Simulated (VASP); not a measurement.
# SrTiO3 (Cmmm) in VASP: single point with PBE

Aim: the single point of SrTiO3 with PBE.

Program: VASP 6.6.1. These are calculated values, not measurements. Logs are shortened: lines on timing, memory, paths and dates and some standing lists are left out, and cuts for length are marked.

### Step 1. The cell of the first run

The structure is orthorhombic, space group Cmmm (No. 65). The conventional cell has a = 5.470 Å, b = 5.630 Å, c = 3.868 Å, α = 90.00°, β = 90.00°, γ = 90.00°. Within 3.6 Å of Sr (site symmetry mmm) lie 12 O at 2.73 to 2.82 Å and 8 Ti at 3.35 to 3.42 Å. Within 2.6 Å of Ti (site symmetry mmm) lie 6 O at 1.93 to 1.96 Å. O (site symmetry 2/m) has 2 Ti at 1.96 Å within 2.6 Å. Within 2.6 Å of O (site symmetry mmm) lie 2 Ti at 1.93 Å.

### Step 2. Single point, PBE

Contents of INCAR:

```
SYSTEM = SrTiO3
  PREC = Accurate
  ENCUT = 520
  EDIFF = 1E-6
  ISMEAR = 0
  SIGMA = 0.02
  LREAL = .FALSE.
  LASPH = .TRUE.
  NELM = 100
  ALGO = Normal
  ISIF = 2
  LWAVE = .FALSE.
  LCHARG = .TRUE.
  GGA = PE
  LELF = .TRUE.
  LVHAR = .TRUE.
  ISYM = 0
  NBANDS = 28
```

Contents of KPOINTS:

```
Automatic mesh
0
G
  7 5 9
  0 0 0
```

Contents of POSCAR:

```
SrTiO3
1.0
    3.8677060746      0.0000000000      0.0000000000
    0.0000000000      5.4697623860      0.0000158227
    0.0000000000     -2.7348729692      2.8151361352
Sr Ti O
1 1 3
Direct
    0.0000000000      0.0000000000      0.0000000000
    0.5000000000      0.5000000000      0.0000000000
    0.5000000000      0.0000000000      0.5000000000
    0.5000000000      0.5000000000      0.5000000000
    0.0000000000      0.5000000000      0.0000000000
```

Potentials or basis: VASP PAW PBE potentials, release 64 (Sr_sv, Ti_sv, O).

Launch:

```console
cat potpaw_PBE.64/Sr_sv/POTCAR potpaw_PBE.64/Ti_sv/POTCAR potpaw_PBE.64/O/POTCAR > POTCAR
mpirun -np 1 vasp_std > vasp.out
```

OUTCAR:

```text
SYSTEM = SrTiO3
   PREC = Accurate
   ENCUT = 520
   EDIFF = 1E-6
   ISMEAR = 0
   LREAL = .FALSE.
   LASPH = .TRUE.
   NELM = 100
   ISIF = 2
   GGA = PE
   ISYM = 0

 ion  position               nearest neighbor table
   1  0.000  0.000  0.000-   5 2.73   5 2.73   3 2.76   3 2.76   3 2.76   3 2.76   4 2.76   4 2.76
                             4 2.76   4 2.76   5 2.82   5 2.82   2 3.35   2 3.35   2 3.35   2 3.35
   2  0.500  0.500  0.000-   5 1.93   5 1.93   4 1.96   4 1.96   3 1.96   3 1.96   1 3.35   1 3.35
                             1 3.35   1 3.35   1 3.42   1 3.42   1 3.42   1 3.42
   3  0.500  0.000  0.500-   2 1.96   2 1.96   1 2.76   1 2.76   1 2.76   1 2.76
   4  0.500  0.500  0.500-   2 1.96   2 1.96   1 2.76   1 2.76   1 2.76   1 2.76
   5  0.000  0.500  0.000-   2 1.93   2 1.93   1 2.73   1 2.73   1 2.82   1 2.82

IMPORTANT INFORMATION: All symmetrisations will be switched off!
NOSYMM: (Re-)initialisation of all symmetry stuff for point group C_1.

----------------------------------------------------------------------------------------

                                     Primitive cell

  volume of cell :      59.5556

  direct lattice vectors                    reciprocal lattice vectors
     3.867706075  0.000000000  0.000000000     0.258551188  0.000000000  0.000000000
     0.000000000  5.469762386  0.000015823     0.000000000  0.182822784  0.177610271
     0.000000000 -2.734872969  2.815136135     0.000000000 -0.000001028  0.355221610

  length of vectors
     3.867706075  5.469762386  3.924859439     0.258551188  0.254891308  0.355221610

  position of ions in fractional coordinates (direct lattice)
     0.000000000  0.000000000  0.000000000
     0.500000000  0.500000000  0.000000000
     0.500000000  1.000000000  0.500000000
     0.500000000  0.500000000  0.500000000
     0.000000000  0.500000000  0.000000000

  ion indices of the primitive-cell ions
   primitive index   ion index
                 1           1
                 2           2
                 3           3
                 4           4
                 5           5

----------------------------------------------------------------------------------------

 KPOINTS: Automatic mesh

Automatic generation of k-mesh.
 Grid dimensions read from file:
 generate k-points for:    7    5    9

 Generating k-lattice:

  Cartesian coordinates                     Fractional coordinates (reciprocal lattice)
     0.036935884  0.000000000  0.000000000     0.142857143  0.000000000  0.000000000
     0.000000000  0.036564557  0.035522054     0.000000000  0.200000000 -0.000000000
     0.000000000 -0.000000114  0.039469068     0.000000000  0.000000000  0.111111111

  Length of vectors
     0.036935884  0.050978262  0.039469068

  Shift w.r.t. Gamma in fractional coordinates (k-lattice)
     0.000000000  0.000000000  0.000000000

 -----------------------------------------------------------------------------
|                                                                             |
|           W    W    AA    RRRRR   N    N  II  N    N   GGGG   !!!           |
|           W    W   A  A   R    R  NN   N  II  NN   N  G    G  !!!           |
|           W    W  A    A  R    R  N N  N  II  N N  N  G       !!!           |
|           W WW W  AAAAAA  RRRRR   N  N N  II  N  N N  G  GGG   !            |
|           WW  WW  A    A  R   R   N   NN  II  N   NN  G    G                |
|           W    W  A    A  R    R  N    N  II  N    N   GGGG   !!!           |
|                                                                             |
|     Your reciprocal lattice and k-lattice belong to different lattice       |
|     classes:                                                                |
|                                                                             |
|        The reciprocal lattice is base centered orthorhombic,                |
|        whereas your k-lattice is simple monoclinic.                         |
|                                                                             |
|     Results are often still useful ...                                      |
|                                                                             |
 -----------------------------------------------------------------------------

 WARNING: IBZKPT: internal override: KBLOWUP is changed to .FALSE.
      ... skipping the blow-up phase ...

 Subroutine IBZKPT returns following result:
 ===========================================

 Found    158 irreducible k-points:

 Following reciprocal coordinates:
            Coordinates               Weight
  0.000000  0.000000  0.000000      1.000000
  0.142857  0.000000  0.000000      2.000000
  0.285714  0.000000  0.000000      2.000000
  0.428571  0.000000  0.000000      2.000000
  0.000000  0.200000  0.000000      2.000000
  0.142857  0.200000  0.000000      2.000000
[... 16 lines left out ...]
 -0.428571 -0.000000  0.111111      2.000000
 -0.285714 -0.000000  0.111111      2.000000
 [... further k-points ...]
   k-points           NKPTS =    158   k-points in BZ     NKDIM =    158   number of bands    NBANDS=     28
   number of dos      NEDOS =    301   number of ions     NIONS =      5
   total plane-waves  NPLWV =  37800
   dimension x,y,z NGX =    30 NGY =   42 NGZ =   30
   dimension x,y,z NGXF=    60 NGYF=   84 NGZF=   60
   ions per type =               1   1   3
   NGX,Y,Z   is equivalent  to a cutoff of  12.89, 12.77, 12.71 a.u.
   NGXF,Y,Z  is equivalent  to a cutoff of  25.79, 25.53, 25.41 a.u.
 SYSTEM =  SrTiO3
   PREC   = accura    normal or accurate (medium, high low for compatibility)
   ISTART =      0    job   : 0-new  1-cont  2-samecut
   ICHARG =      2    charge: 1-file 2-atom 10-const
   ISPIN  =      1    spin polarized calculation?
   LNONCOLLINEAR =      F non collinear calculations
   LSORBIT =      F    spin-orbit coupling
   LASPH  =      T    aspherical Exc in radial PAW
   ENCUT  =  520.0 eV  38.22 Ry    6.18 a.u.   7.19 10.17  7.30*2*pi/ulx,y,z
   NELM   =    100;   NELMIN=  2; NELMDL= -5     # of ELM steps
   EDIFF  = 0.1E-05   stopping-criterion for ELM
   LREAL  =      F    real-space projection
   EDIFFG = 0.1E-04   stopping-criterion for IOM
   NSW    =      0    number of steps for IOM
   IBRION =     -1    ionic relax: 0-MD 1-quasi-New 2-CG
   NFREE  =      0    steps in history (QN), initial steepest desc. (CG)
   ISIF   =      2    stress and relaxation
   ISYM   =      0    0-nonsym 1-usesym 2-fastsym
   POTIM  = 0.5000    time-step for ionic-motion
   TEBEG  =    0.0;   TEEND  =   0.0 temperature during run
   PSTRESS=    0.0 pullay stress
   NELECT =      40.0000    total number of electrons
   NUPDOWN=      -1.0000    fix difference up-down
   EMIN   =  10.00;   EMAX   =-10.00  energy-range for DOS
   EFERMI =   0.00;   METHOD = LEGACY
   ISMEAR =     0;   SIGMA  =   0.02  broadening in eV -4-tet -1-fermi 0-gaus
   EFERMI_NEDOS =   21; number of points for ismear=-14 and -15
   IALGO  =     38    algorithm
   IMIX   =      4    mixing-type and parameters
     AMIX     =   0.40;   BMIX     =  1.00
     AMIX_MAG =   1.60;   BMIX_MAG =  1.00
  volume/ion in A,a.u.               =      11.91        80.38
  Fermi-wavevector in a.u.,A,eV,Ry     =   1.433686  2.709273 27.966162  2.055455
  Thomas-Fermi vector in A             =   2.553177
   LORBIT       =      0    0 simple, 1 ext, 2 COOP (PROOUT), +10 PAW based schemes
   GGA     = PE    functional components
   LHFCALC =     F    Hartree Fock is set to
   AEXX    =    0.0000 exact exchange contribution
   IVDW    =     0    specifies the selected vdW correction
   LEPSILON=     F    determine dielectric tensor
   LRPA    =     F    only Hartree local field effects (RPA)
 non-spin polarized calculation
 Gauss-broadening in eV      SIGMA  =   0.02
  energy-cutoff  :      520.00
  volume of cell :       59.56
 maximum number of plane-waves:      1630
 NGX is ok and might be reduce to    30

 number of electron      40.0000018 magnetization

 Free energy of the ion-electron system (eV)
  ---------------------------------------------------
  ext. energy  EPLUGINS =         0.00000000
  ---------------------------------------------------
  free energy    TOTEN  =       -40.05261854 eV

  energy without entropy =      -40.05261854  energy(sigma->0) =      -40.05261854

 E-fermi :   4.2527     XC(G=0): -11.2699

 val. band max:        4.1111485987   @ k =  -0.4286  -0.0000   0.4444
 cond. band min:       5.9768772440   @ k =   0.0000   0.0000   0.0000
 fundamental gap:      1.8657286453
 Fermi energy:         4.2526731746

 k-point     1 :       0.0000    0.0000    0.0000
  band No.  band energies     occupation
      1     -52.3029      2.00000
      2     -28.6259      2.00000
      3     -28.5579      2.00000
      4     -28.5571      2.00000
      5     -28.5328      2.00000
      6     -13.2682      2.00000
[... 20 lines left out ...]
     27       9.6357      0.00000
     28      10.3740      0.00000

 k-point     2 :       0.1429    0.0000    0.0000
  band No.  band energies     occupation
      1     -52.3026      2.00000
      2     -28.6520      2.00000
      3     -28.5565      2.00000
      4     -28.5421      2.00000
      5     -28.5322      2.00000
      6     -13.2623      2.00000
[... 20 lines left out ...]
     27      10.0036      0.00000
     28      10.8732      0.00000

 k-point     3 :       0.2857    0.0000    0.0000
  band No.  band energies     occupation
      1     -52.3018      2.00000
      2     -28.6972      2.00000
      3     -28.5550      2.00000
      4     -28.5309      2.00000
      5     -28.5196      2.00000
      6     -13.3363      2.00000
[... 616 lines left out ...]
      3     -28.5612      2.00000
      4     -28.5401      2.00000
      5     -28.5118      2.00000
      6     -13.3140      2.00000
[... 20 lines left out ...]
     27      11.8448      0.00000
     28      12.4380      0.00000

 k-point    24 :      -0.2857   -0.0000    0.1111
  band No.  band energies     occupation
      1     -52.3015      2.00000
      2     -28.6886      2.00000
      3     -28.5624      2.00000
      4     -28.5526      2.00000
      5     -28.5094      2.00000
      6     -13.2422      2.00000
[... 20 lines left out ...]
     27      11.0682      0.00000
     28      12.0986      0.00000

 [... further k-points ...]

------------------------ aborting loop because EDIFF is reached ----------------------------------------

  FORCE on cell =-STRESS in cart. coord.  units (eV):
  Direction    XX          YY          ZZ          XY          YZ          ZX
  --------------------------------------------------------------------------------------
  -------------------------------------------------------------------------------------
  Total        2.7841277      2.6777345      0.2155797      0.0000025      0.0000505      0.0000060
  in kB       74.8992025     72.0369890      5.7995727      0.0000672      0.0013598      0.0001603
  external PRESSURE =      50.9119214 kB  Pullay stress =       0.0000000 kB

 VOLUME and BASIS-vectors are now :
 -----------------------------------------------------------------------------
  energy-cutoff  :      520.00
  volume of cell :       59.56
      direct lattice vectors                 reciprocal lattice vectors
     3.867706075  0.000000000  0.000000000     0.258551188  0.000000000  0.000000000
     0.000000000  5.469762386  0.000015823     0.000000000  0.182822784  0.177610271
     0.000000000 -2.734872969  2.815136135     0.000000000 -0.000001028  0.355221610

 POSITION                                       TOTAL-FORCE (eV/Angst)
 -----------------------------------------------------------------------------------
      0.00000      0.00000      0.00000        -0.000000     -0.000001     -0.000000
      1.93385      2.73488      0.00001         0.000000     -0.000001     -0.000001
      1.93385     -1.36744      1.40757         0.000000     -0.000001     -0.000001
      1.93385      1.36744      1.40758        -0.000001     -0.000001      0.000001
      0.00000      2.73488      0.00001         0.000001      0.000003      0.000001
 -----------------------------------------------------------------------------------
    total drift:                                0.000002      0.000002     -0.000000

  FREE ENERGIE OF THE ION-ELECTRON SYSTEM (eV)
  ---------------------------------------------------
  free  energy   TOTEN  =       -40.0526185362 eV

  energy  without entropy=      -40.0526185362  energy(sigma->0) =      -40.05261854
```

It took 3.4 min on 1 thread of Oxide Virtual Turin-like, shared host; peak memory 0.35 GiB.

Results:

```yaml
Free_energy: -40.0526 eV
Pressure: 5.1 GPa
Band_gap_on_the_k_mesh: 1.87 eV (least direct gap 2.09 eV)
```

Levels at points of the mesh, in eV from the valence-band top:
| k point | band 17 | band 18 | band 19 | band 20 | band 21 | band 22 | band 23 | band 24 |
| --- | --- | --- | --- | --- | --- | --- | --- | --- |
| (0.00, 0.00, 0.00) | -1.08 | -0.37 | -0.30 | -0.23 | 1.87 | 1.88 | 1.96 | 4.30 |

Caveat: the stress differs along the axes, from 1 to 7 GPa. A k mesh can miss the band edges.
